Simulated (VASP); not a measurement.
# PrScO: single point with PBE

The system is PrScO.

```
Pr Sc O
1.0
     3.22201    0.00000    0.00000
     0.00000    3.22201    0.00000
     0.00000    0.00000   10.34949
Pr Sc O
2 2 2
Direct
  0.00000 0.50000 0.64546
  0.50000 0.00000 0.35454
  0.00000 0.50000 0.11024
  0.50000 0.00000 0.88976
  0.00000 0.50000 0.90276
  0.50000 0.00000 0.09724
```

The cell was generated, and may not be a known phase.

```yaml
Program: VASP 6.6.1
Task: single point
Functional: PBE
Potentials_or_basis: VASP PAW PBE potentials, release 64 (Pr_3, Sc_sv, O), 4f in core
Cutoff: 600 eV
k_mesh: 6 × 6 × 2
Occupations: gaussian, width 0.1 eV
Spin: no spin polarisation
Dipole_correction: no
Further_INCAR_settings: ALGO = Normal; EDIFF = 1e-06; NBANDS = 37
```

The pressure is 3.5 GPa and the largest force is 0.170 eV/Å. The band gap on the k mesh is zero (bands 28 and 29 overlap by 1.22 eV).

Forces on the atoms (eV/Å):
```
Pr   0.000  0.000 -0.109
Pr   0.000  0.000  0.109
Sc   0.000  0.000  0.170
Sc   0.000  0.000 -0.170
O    0.000  0.000  0.147
O    0.000  0.000 -0.147
```

Stress tensor (GPa, compression positive):
```
2.47 0.00 0.00
0.00 2.47 0.00
0.00 0.00 5.63
```

Levels at points of the mesh, in eV from the Fermi level:
| k point | band 26 | band 27 | band 28 | band 29 | band 30 | band 31 |
| --- | --- | --- | --- | --- | --- | --- |
| (0.00, 0.00, 0.00) | -2.19 | -1.77 | -0.91 | -0.75 | 0.29 | 1.16 |
| (0.50, 0.00, 0.00) | -1.41 | -0.33 | -0.33 | 1.20 | 1.20 | 1.90 |
| (0.50, 0.50, 0.00) | -2.44 | -1.74 | -1.74 | 0.33 | 0.33 | 0.93 |
| (0.00, 0.00, 0.50) | -2.30 | -1.68 | -1.30 | -0.19 | 0.01 | 0.80 |
| (0.50, 0.00, 0.50) | -1.57 | -0.13 | -0.13 | 1.46 | 1.46 | 1.84 |
| (0.50, 0.50, 0.50) | -2.36 | -1.15 | -1.15 | -0.97 | -0.97 | 2.22 |

Wall time 59 s on 1 thread of Intel(R) Xeon(R) 6975P-C (Granite Rapids), on a shared host, peak memory 0.29 GiB.

Caveat: the cell stands under pressure; spin-orbit coupling is left out, which moves the levels of the heavy elements; the 4f electrons are frozen in the core, so they carry no moment and show no levels; the run has no spin polarisation. With open d or f shells a metallic result of PBE can be an artefact of self-interaction; +U or a hybrid may open a gap.
